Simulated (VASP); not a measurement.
# Cu (Im-3m) in VASP: single point with r2SCAN

Aim: the single point of Cu with r2SCAN.

Everything below comes from runs of VASP 6.6.1. Logs are shortened: lines on timing, memory, paths and dates and some standing lists are left out, and cuts for length are marked.

## (1) The cell of the first run

Symmetry: Im-3m, No. 229, cubic system. Conventional cell: a = 2.831 Å, b = 2.831 Å, c = 2.831 Å, α = 90.00°, β = 90.00°, γ = 90.00°. Cu (site symmetry m-3m) has 14 Cu at 2.45 to 2.83 Å within 3.2 Å.

This isn't the form of Cu at room conditions, which is fcc.

## (2) Single point, r2SCAN

The input, POSCAR:

```
Cu
1.0
   -1.4156893689      1.4156893689      1.4156893689
    1.4156893689     -1.4156893689      1.4156893689
    1.4156893689      1.4156893689     -1.4156893689
Cu
1
Direct
    0.0000000000      0.0000000000      0.0000000000
```

The input, INCAR.step1:

```
  PREC = Accurate
  ENCUT = 660
  ISMEAR = 0
  SIGMA = 0.1
  LREAL = F
  LASPH = T
  NELM = 120
  NBANDS = 12
  GGA = PE
  ALGO = Normal
  EDIFF = 1E-5
  LWAVE = T
  LCHARG = F
  GGA_COMPAT = F
```

The input, INCAR.step2:

```
  PREC = Accurate
  ENCUT = 660
  EDIFF = 1E-6
  ISMEAR = 0
  SIGMA = 0.1
  LREAL = F
  LASPH = T
  NELM = 120
  ALGO = Normal
  ISIF = 2
  LWAVE = F
  LCHARG = F
  METAGGA = R2SCAN
  LMIXTAU = T
  NBANDS = 12
  ISTART = 1
  GGA_COMPAT = F
```

The input, KPOINTS:

```
Automatic mesh
0
Gamma
  20 20 20
```

Potentials or basis: VASP PAW PBE potentials, release 64 (Cu).

Launch:

```console
$ cat potpaw_PBE.64/Cu/POTCAR > POTCAR
$ cp INCAR.step1 INCAR
$ mpirun -np 1 vasp_std > vasp.out
$ cp INCAR.step2 INCAR
$ mpirun -np 1 vasp_std > vasp.out
```

OUTCAR:

```text
PREC = Accurate
   ENCUT = 660
   EDIFF = 1E-6
   ISMEAR = 0
   LREAL = F
   LASPH = T
   NELM = 120
   ISIF = 2
   METAGGA = R2SCAN
   ISTART = 1

 ion  position               nearest neighbor table
   1  0.000  0.000  0.000-

  LATTYP: Found a body centered cubic cell.
 ALAT       =     2.8313787378

  Lattice vectors:

 A1 = (  -1.4156893689,   1.4156893689,   1.4156893689)
 A2 = (   1.4156893689,  -1.4156893689,   1.4156893689)
 A3 = (   1.4156893689,   1.4156893689,  -1.4156893689)

Analysis of symmetry for initial positions (statically):
=====================================================================
 Subroutine PRICEL returns:
 Original cell was already a primitive cell.

 Routine SETGRP: Setting up the symmetry group for a
 body centered cubic supercell.

 Subroutine GETGRP returns: Found 48 space group operations
 (whereof 48 operations were pure point group operations)
 out of a pool of 48 trial point group operations.

The static configuration has the point symmetry O_h .

Analysis of symmetry for dynamics (positions and initial velocities):
=====================================================================
 Subroutine PRICEL returns:
 Original cell was already a primitive cell.

 Routine SETGRP: Setting up the symmetry group for a
 body centered cubic supercell.

 Subroutine GETGRP returns: Found 48 space group operations
 (whereof 48 operations were pure point group operations)
 out of a pool of 48 trial point group operations.

The dynamic configuration has the point symmetry O_h .

 Subroutine INISYM returns: Found 48 space group operations
 (whereof 48 operations are pure point group operations),
 and found     1 'primitive' translations

----------------------------------------------------------------------------------------

                                     Primitive cell

  volume of cell :      11.3492

  direct lattice vectors                    reciprocal lattice vectors
    -1.415689369  1.415689369  1.415689369     0.000000000  0.353184824  0.353184824
     1.415689369 -1.415689369  1.415689369     0.353184824  0.000000000  0.353184824
     1.415689369  1.415689369 -1.415689369     0.353184824  0.353184824  0.000000000

  length of vectors
     2.452045915  2.452045915  2.452045915     0.499478768  0.499478768  0.499478768

  position of ions in fractional coordinates (direct lattice)
     0.000000000  0.000000000  0.000000000

  ion indices of the primitive-cell ions
   primitive index   ion index
                 1           1

----------------------------------------------------------------------------------------

 KPOINTS: Automatic mesh

Automatic generation of k-mesh.
 Grid dimensions read from file:
 generate k-points for:   20   20   20

 Generating k-lattice:

  Cartesian coordinates                     Fractional coordinates (reciprocal lattice)
     0.000000000  0.017659241  0.017659241     0.050000000  0.000000000  0.000000000
     0.017659241  0.000000000  0.017659241     0.000000000  0.050000000  0.000000000
     0.017659241  0.017659241  0.000000000     0.000000000  0.000000000  0.050000000

  Length of vectors
     0.024973938  0.024973938  0.024973938

  Shift w.r.t. Gamma in fractional coordinates (k-lattice)
     0.000000000  0.000000000  0.000000000

 Subroutine IBZKPT returns following result:
 ===========================================

 Found    256 irreducible k-points:

 Following reciprocal coordinates:
            Coordinates               Weight
  0.000000  0.000000  0.000000      1.000000
  0.050000  0.000000  0.000000     12.000000
  0.100000  0.000000  0.000000     12.000000
  0.150000  0.000000  0.000000     12.000000
  0.200000  0.000000  0.000000     12.000000
  0.250000  0.000000  0.000000     12.000000
[... 16 lines left out ...]
  0.200000  0.100000 -0.000000     48.000000
  0.250000  0.100000 -0.000000     48.000000
 [... further k-points ...]
   k-points           NKPTS =    256   k-points in BZ     NKDIM =    256   number of bands    NBANDS=     12
   number of dos      NEDOS =    301   number of ions     NIONS =      1
   total plane-waves  NPLWV =  13824
   dimension x,y,z NGX =    24 NGY =   24 NGZ =   24
   dimension x,y,z NGXF=    48 NGYF=   48 NGZF=   48
   ions per type =               1
   NGX,Y,Z   is equivalent  to a cutoff of  16.27, 16.27, 16.27 a.u.
   NGXF,Y,Z  is equivalent  to a cutoff of  32.54, 32.54, 32.54 a.u.
 SYSTEM =  unknown system
   PREC   = accura    normal or accurate (medium, high low for compatibility)
   ISTART =      1    job   : 0-new  1-cont  2-samecut
   ICHARG =      0    charge: 1-file 2-atom 10-const
   ISPIN  =      1    spin polarized calculation?
   LNONCOLLINEAR =      F non collinear calculations
   LSORBIT =      F    spin-orbit coupling
   LASPH  =      T    aspherical Exc in radial PAW
   ENCUT  =  660.0 eV  48.51 Ry    6.96 a.u.   5.14  5.14  5.14*2*pi/ulx,y,z
   NELM   =    120;   NELMIN=  2; NELMDL=  0     # of ELM steps
   EDIFF  = 0.1E-05   stopping-criterion for ELM
   LREAL  =      F    real-space projection
   EDIFFG = 0.1E-04   stopping-criterion for IOM
   NSW    =      0    number of steps for IOM
   IBRION =     -1    ionic relax: 0-MD 1-quasi-New 2-CG
   NFREE  =      0    steps in history (QN), initial steepest desc. (CG)
   ISIF   =      2    stress and relaxation
   ISYM   =      2    0-nonsym 1-usesym 2-fastsym
   POTIM  = 0.5000    time-step for ionic-motion
   TEBEG  =    0.0;   TEEND  =   0.0 temperature during run
   PSTRESS=    0.0 pullay stress
   NELECT =      11.0000    total number of electrons
   NUPDOWN=      -1.0000    fix difference up-down
   EMIN   =  10.00;   EMAX   =-10.00  energy-range for DOS
   EFERMI =   0.00;   METHOD = LEGACY
   ISMEAR =     0;   SIGMA  =   0.10  broadening in eV -4-tet -1-fermi 0-gaus
   EFERMI_NEDOS =   21; number of points for ismear=-14 and -15
   IALGO  =     38    algorithm
   IMIX   =      4    mixing-type and parameters
     AMIX     =   0.40;   BMIX     =  1.00
     AMIX_MAG =   1.60;   BMIX_MAG =  1.00
  volume/ion in A,a.u.               =      11.35        76.59
  Fermi-wavevector in a.u.,A,eV,Ry     =   1.620135  3.061610 35.713063  2.624836
  Thomas-Fermi vector in A             =   2.714122
   LORBIT       =      0    0 simple, 1 ext, 2 COOP (PROOUT), +10 PAW based schemes
   METAGGA = R2SCAN    functional components
   LHFCALC =     F    Hartree Fock is set to
   AEXX    =    0.0000 exact exchange contribution
   IVDW    =     0    specifies the selected vdW correction
   LEPSILON=     F    determine dielectric tensor
   LRPA    =     F    only Hartree local field effects (RPA)
 non-spin polarized calculation
 Gauss-broadening in eV      SIGMA  =   0.10
  energy-cutoff  :      660.00
  volume of cell :       11.35
 maximum number of plane-waves:       466
 NGX is ok and might be reduce to    24

 number of electron      10.9999997 magnetization

 Free energy of the ion-electron system (eV)
  ---------------------------------------------------
  ext. energy  EPLUGINS =         0.00000000
  ---------------------------------------------------
  free energy    TOTEN  =       -10.78763319 eV

  energy without entropy =      -10.78479466  energy(sigma->0) =      -10.78621393

 E-fermi :   7.8977     XC(G=0): -14.0207

 val. band max:        7.8645905906   @ k =  -0.3500   0.4500   0.1000
 cond. band min:       7.8986394891   @ k =   0.2000   0.1500   0.1500
 fundamental gap:      0.0340488985
 Fermi energy:         7.8977072632

 k-point     1 :       0.0000    0.0000    0.0000
  band No.  band energies     occupation
      1      -2.0882      2.00000
      2       4.5463      2.00000
      3       4.5463      2.00000
      4       4.5463      2.00000
      5       5.6165      2.00000
      6       5.6165      2.00000
      7      34.3405      0.00000
      8      34.3405      0.00000
      9      34.3405      0.00000
     10      38.7163      0.00000
     11      38.7163      0.00000
     12      38.7163      0.00000

 k-point     2 :       0.0500    0.0000    0.0000
  band No.  band energies     occupation
      1      -1.9850      2.00000
      2       4.5265      2.00000
      3       4.5454      2.00000
      4       4.5862      2.00000
      5       5.5968      2.00000
      6       5.6179      2.00000
      7      33.2082      0.00000
      8      34.0812      0.00000
      9      34.0869      0.00000
     10      37.1669      0.00000
     11      37.2604      0.00000
     12      37.3968      0.00000

 k-point     3 :       0.1000    0.0000    0.0000
  band No.  band energies     occupation
      1      -1.6784      2.00000
      2       4.4692      2.00000
      3       4.5388      2.00000
      4       4.7034      2.00000
      5       5.5467      2.00000
      6       5.6226      2.00000
      7      30.7563      0.00000
      8      33.1965      0.00000
      9      33.5066      0.00000
     10      35.3323      0.00000
     11      36.1979      0.00000
     12      36.9844      0.00000
[... 286 lines left out ...]
 k-point    23 :       0.2000    0.1000   -0.0000
  band No.  band energies     occupation
      1       0.5666      2.00000
      2       4.1596      2.00000
      3       4.3237      2.00000
      4       5.3995      2.00000
      5       5.5926      2.00000
      6       5.7276      2.00000
      7      22.6105      0.00000
      8      26.1197      0.00000
      9      29.5772      0.00000
     10      33.4136      0.00000
     11      37.0389      0.00000
     12      38.1162      0.00000

 k-point    24 :       0.2500    0.1000   -0.0000
  band No.  band energies     occupation
      1       1.3899      2.00000
      2       4.0412      2.00000
      3       4.3572      2.00000
      4       5.4326      2.00000
      5       5.7238      2.00000
      6       5.9910      2.00000
      7      19.9987      0.00000
      8      25.2127      0.00000
      9      28.5315      0.00000
     10      32.9960      0.00000
     11      36.9324      0.00000
     12      38.7955      0.00000

 [... further k-points ...]
[... 5 lines left out ...]
  --------------------------------------------------------------------------------------
  -------------------------------------------------------------------------------------
  Total        0.1710788      0.1710788      0.1710788     -0.0000000     -0.0000000      0.0000000
  in kB       24.1514284     24.1514284     24.1514284     -0.0000000     -0.0000000      0.0000000
  external PRESSURE =      24.1514284 kB  Pullay stress =       0.0000000 kB

 VOLUME and BASIS-vectors are now :
 -----------------------------------------------------------------------------
  energy-cutoff  :      660.00
  volume of cell :       11.35
      direct lattice vectors                 reciprocal lattice vectors
    -1.415689369  1.415689369  1.415689369     0.000000000  0.353184824  0.353184824
     1.415689369 -1.415689369  1.415689369     0.353184824  0.000000000  0.353184824
     1.415689369  1.415689369 -1.415689369     0.353184824  0.353184824  0.000000000

 POSITION                                       TOTAL-FORCE (eV/Angst)
 -----------------------------------------------------------------------------------
      0.00000      0.00000      0.00000         0.000000     -0.000000     -0.000000
 -----------------------------------------------------------------------------------
    total drift:                                0.000000      0.000000     -0.000000

  FREE ENERGIE OF THE ION-ELECTRON SYSTEM (eV)
  ---------------------------------------------------
  free  energy   TOTEN  =       -10.7876331888 eV

  energy  without entropy=      -10.7847946638  energy(sigma->0) =      -10.78621393
```

It took 2.5 min on 1 thread of Intel Xeon (Emerald Rapids), shared host; peak memory 0.18 GiB.

What came out:

| Item | Value |
| --- | --- |
| Free energy | -10.7876 eV |
| Pressure | 2.4 GPa |
| Band gap on the k mesh | zero (an odd number of electrons rules out a gap without spin polarisation) |

Levels at points of the mesh, in eV from the Fermi level:
```tsv
k point	band 1	band 2	band 3	band 4	band 5	band 6	band 7	band 8	band 9	band 10
(0.00, 0.00, 0.00)	-9.99	-3.35	-3.35	-3.35	-2.28	-2.28	26.44	26.44	26.44	30.82
(0.50, 0.00, 0.00)	-5.43	-4.13	-2.32	-2.16	-1.48	-0.72	4.81	18.60	18.99	22.64
(0.50, 0.50, 0.50)	-5.06	-5.06	-1.66	-1.66	-1.66	8.85	8.85	8.85	14.28	14.28
```

Caveat: the PAW data sets were made with another functional, which shifts forces and pressure a little.

The gap in the log of VASP goes by the Fermi energy; the results here count the filled bands.